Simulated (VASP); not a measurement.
A run of VASP 6.6.1 is set up as follows.

The input POSCAR:

```
Br
1.0
    3.3632500000     -2.3225500000      0.0000000000
    3.3632500000      2.3225500000      0.0000000000
    0.0000000000      0.0000000000      8.7023000000
Br
4
Direct
    0.3651000000      0.6349000000      0.3901000000
    0.1349000000      0.8651000000      0.8901000000
    0.6349000000      0.3651000000      0.6099000000
    0.8651000000      0.1349000000      0.1099000000
```

Contents of INCAR.step1:

```
SYSTEM = Br
PREC = Accurate ; ENCUT = 520
EDIFF = 1E-5 ; ISMEAR = -1
SIGMA = 0.05 ; LREAL = .False.
LASPH = .True. ; NELM = 80
ALGO = Normal ; ISIF = 2
LWAVE = .True. ; NBANDS = 22
GGA = PE
```

The input INCAR.step2:

```
SYSTEM = Br
PREC = Accurate ; ENCUT = 520
EDIFF = 1E-7 ; ISMEAR = -1
SIGMA = 0.05 ; LREAL = .False.
LASPH = .True. ; NELM = 80
ALGO = Normal ; ISIF = 2
LWAVE = .False. ; LCHARG = .True.
GGA = PE ; LHFCALC = .True.
AEXX = 0.25 ; PRECFOCK = Normal
LELF = .True. ; LVHAR = .True.
NBANDS = 22 ; ISTART = 1
```

The input KPOINTS:

```
regular mesh
0
Gamma
  4 4 2
  0 0 0
```

Potentials or basis: VASP PAW PBE potentials, release 64 (Br).

Command:

```bash
$ cat potpaw_PBE.64/Br/POTCAR > POTCAR
$ cp INCAR.step1 INCAR
$ mpirun -np 1 vasp_std > vasp.out
$ cp INCAR.step2 INCAR
$ mpirun -np 1 vasp_std > vasp.out
```

(1) What does it give for the largest force?

(2) Estimate the band gap on the k mesh.

## Answers

(1) 0.141 eV/Å.

(2) 3.86 eV (least direct gap 3.99 eV).

Caveat: the PAW data sets were made with another functional, which shifts forces and pressure a little.

Time and hardware: the PBE0 single point behind this (4 atoms in its input) took 54 min on one MPI rank of Intel Xeon 8259CL. The host was shared with other jobs, which can slow a run.
